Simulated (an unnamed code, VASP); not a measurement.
# One calculation of MnAl12, two programs

```
Mn Al
1.0
    -3.55627    3.55627    3.55627
     3.55627   -3.55627    3.55627
     3.55627    3.55627   -3.55627
Mn Al
1 12
Cartesian
  0.0000 0.0000 0.0000
  2.2518 3.5563 -1.3692
  1.3045 0.0000 4.9255
  2.2518 3.5563 1.3692
  1.3045 0.0000 2.1871
  3.5563 -1.3692 2.2518
  0.0000 4.9255 1.3045
  3.5563 1.3692 2.2518
  0.0000 2.1871 1.3045
  -1.3692 2.2518 3.5563
  4.9255 1.3045 0.0000
  1.3692 2.2518 3.5563
  2.1871 1.3045 0.0000
```

Alike in both runs: functional r2SCAN; k mesh 8 × 8 × 8; occupations gaussian, width 0.1 eV; collinear spin.

The unnamed code relaxed the structure, and its values are those at the end. VASP's run is a single point on that final structure, the one shown.

|  | VASP | unnamed code |
| --- | --- | --- |
| version | VASP 6.6.1 | unnamed code |
| potentials or method | VASP PAW PBE potentials, release 64 (Mn_pv, Al) | scalar-relativistic, plane waves, PAW |
| plane-wave cutoff (eV) | 520 | 500 |
| valence electrons in the cell | 49 | 51 |

The unnamed code gave:

| Property | Result |
| --- | --- |
| gap on the k mesh at the Fermi level (eV) | none |
| pressure (GPa) | 16.2 |
| rms of the force components (eV/Å) | 0.006 |
| net moment per atom (μB) | 0.00 |

What did VASP give for the same quantities?

gap on the k mesh at the Fermi level (eV): none; pressure (GPa): 15.8; rms of the force components (eV/Å): 0.005; net moment per atom (μB): 0.00.

VASP's potentials were made for PBE, not for r2SCAN. A gap of «none» marks a metal or a gap that the smearing closes. VASP's potentials hold 49 valence electrons a cell and the unnamed code's 51, so a difference there can come from the potentials and not from the codes. The unnamed code's warnings: seeded moment not kept, stress scf threshold loose.

Time and hardware:

|  | unnamed code | VASP |
| --- | --- | --- |
| wall time | 79 s | not given |
| run on | 4 threads | 4 cores (one MPI rank each) |
| processor | virtual AMD Turin (Zen 5) | virtual AMD Turin |
| launch command | `dft run input.yaml --threads 4 --pin off --max-ram 10240MiB --backend cpu --events-out ev --progress --plain --runs-dir out` | `mpirun -np 4 vasp_std > vasp.out` |

Each time is that of a single run on a shared host, so it is rough. The unnamed code's time covers its whole relaxation, of 3 steps. The unnamed code was a development build.
